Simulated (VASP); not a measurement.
## CdTe: vibrations by perturbation theory with LDA

Crystal: CdTe.

```
CELL_PARAMETERS angstrom
0.00000 3.12757 3.12757
3.12757 0.00000 3.12757
3.12757 3.12757 0.00000
ATOMIC_POSITIONS crystal
Cd 0.00000 0.00000 0.00000
Te 0.75000 0.75000 0.75000
```

```yaml
Program: VASP 6.6.1
Task: vibrations by perturbation theory
Functional: LDA
Potentials_or_basis: VASP PAW LDA potentials, release 64 (Cd, Te)
Cutoff: 500 eV
k_mesh: 8 × 8 × 8
Occupations: gaussian, width 0.01 eV
Spin: no spin polarisation
Dipole_correction: no
Further_INCAR_settings: ALGO = Normal; EDIFF = 1e-08; NBANDS = 16; IBRION = 8; NSW = 1
```

```
Electronic dielectric tensor (diagonal)                 : 10.31
Born charges (mean of the diagonal)                     : Cd +2.05; Te -2.05 e
Highest phonon frequency at Γ, LO-TO splitting left out : 170 cm⁻¹
```

Phonon frequencies in cm⁻¹ (negative: imaginary):
```tsv
q point	frequencies
(0.000, 0.000, 0.000)	0 0 0 170 170 170
```

Electronic dielectric tensor:
```
10.31  0.00  0.00
 0.00 10.31  0.00
 0.00  0.00 10.31
```

Born effective charge tensors (e):
atom 1, Cd
```
2.05 0.00 0.00
0.00 2.05 0.00
0.00 0.00 2.05
```
atom 2, Te
```
-2.05  0.00  0.00
 0.00 -2.05  0.00
 0.00  0.00 -2.05
```

Run time: 6.4 min on 1 thread of Intel Xeon 8481C (shared host), peak memory 0.36 GiB.

Caveat: the cell stands under pressure or tension, which shifts response properties.
